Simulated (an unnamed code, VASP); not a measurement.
## Pt: VASP beside the unnamed code

```
CELL_PARAMETERS angstrom
0.00000 -1.98506 -1.98506
-1.98506 0.00000 -1.98506
1.98506 1.98506 -3.97011
ATOMIC_POSITIONS crystal
Pt 0.52159 0.52159 0.50000
Pt 0.97841 0.97841 0.00000
```

Change from the starting cell: mode 4 (89.5 1/cm) frozen in, largest displacement +0.105 Å.

Alike in both runs: task single point; functional PBE; k mesh 24 × 24 × 24; occupations gaussian, width 0.15 eV; no spin polarisation.

|  | VASP | unnamed code |
| --- | --- | --- |
| version | VASP 6.6.1 | unnamed code |
| potentials or method | VASP PAW PBE potentials, release 64 (Pt) | scalar-relativistic, plane waves, PAW |
| plane-wave cutoff (eV) | 500 | 420 |
| valence electrons in the cell | 20 | 36 |

|  | VASP | unnamed code | unnamed code less VASP |
| --- | --- | --- | --- |
| gap on the k mesh at the Fermi level (eV) | none | none | - |
| pressure (GPa) | 0.7 | 1.2 | +0.50 |
| traceless stress, the component that is largest in VASP (GPa) | 1.82 | 1.85 | +0.027 |
| rms of the force components (eV/Å) | 0.288 | 0.291 | +0.0027 |

Atom by atom the forces differ by 0.003 eV/Å (rms over components). A gap of «none» marks a metal or a gap that the smearing closes. VASP's potentials hold 20 valence electrons a cell and the unnamed code's 36, so a difference there can come from the potentials and not from the codes.

Spin-orbit coupling is off throughout.

Time and hardware:

|  | VASP | unnamed code |
| --- | --- | --- |
| wall time | not given | 75 s |
| run on | 1 core | 2 threads |
| processor | Intel Xeon 6975P-C (Granite Rapids) | Intel Xeon at 2.7 GHz |
| launch command | `mpirun -np 1 vasp_std > vasp.out` | `dft run input.yaml --threads 2 --pin off --max-ram 5120MiB --backend cpu --events-out ev --progress --plain --runs-dir out` |

Each run was timed once on a host shared with other jobs, which can slow it. A run may also have computed things that aren't shown. The unnamed code was a development build. These times show the scale of the cost.
